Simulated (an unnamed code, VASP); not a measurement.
**One calculation of NiMoIrPdW, two programs**

```
Ni Mo Pd Ir W
1.0
     2.78881    0.00000    0.00000
    -1.39440    2.41517    0.00000
     0.00000    0.00000   22.02613
Ni Mo Pd Ir W
2 2 2 2 2
Direct
  0.33333 0.66667 0.04433
  0.66667 0.33333 0.95562
  0.66667 0.33333 0.34270
  0.66667 0.33333 0.76320
  0.33333 0.66667 0.44768
  0.33333 0.66667 0.65723
  0.33333 0.66667 0.23988
  0.33333 0.66667 0.86050
  0.66667 0.33333 0.13646
  0.66667 0.33333 0.55240
```

Change from the starting cell: volume scaled by 1.02.

Alike in both runs: task single point; functional PBE; k mesh 8 × 8 × 2; occupations fermi-dirac, width 0.05 eV; collinear spin.

|  | VASP | unnamed code |
| --- | --- | --- |
| version | VASP 6.6.1 | unnamed code |
| potentials or method | VASP PAW PBE potentials, release 64 (Ni, Mo_sv, Pd, Ir, W_sv), cutoff 520 eV | all-electron LAPW, scalar-relativistic |

The unnamed code gave:

* gap on the k mesh at the Fermi level (eV): none
* pressure (GPa): -4.9
* traceless stress, the component that is largest in VASP (GPa): 0.28
* rms of the force components (eV/Å): 0.057
* net moment per atom (μB): 0.00

What did VASP give for the same quantities?

gap on the k mesh at the Fermi level (eV): none; pressure (GPa): -4.6; traceless stress, the component that is largest in VASP (GPa): 0.22; rms of the force components (eV/Å): 0.054; net moment per atom (μB): 0.00.

Atom by atom the forces differ by 0.006 eV/Å (rms over components). A gap of «none» marks a metal or a gap that the smearing closes. The unnamed code ran all-electron here, and VASP with PAW potentials.

Spin-orbit coupling is off throughout. Noted on the unnamed code's run: the k mesh is thin for a metal, which can move the energy by tens of meV per atom.

Time and hardware:

|  | VASP | unnamed code |
| --- | --- | --- |
| wall time | not given | 245 s |
| run on | 4 cores (one MPI rank each) | 8 threads |
| processor | AMD EPYC 9R45 (Zen 5) | Intel Xeon Platinum 8259CL (Skylake/Cascade Lake) |
| launch command | `mpirun -np 4 vasp_std > vasp.out` | `dft run input.yaml --threads 8 --pin off --max-ram 24576MiB --backend cpu --events-out ev --progress --plain --runs-dir out` |

Each run was timed once on a host shared with other jobs, which can slow it. A time includes anything else that the run computed. The unnamed code was a development build. These times show the scale of the cost.
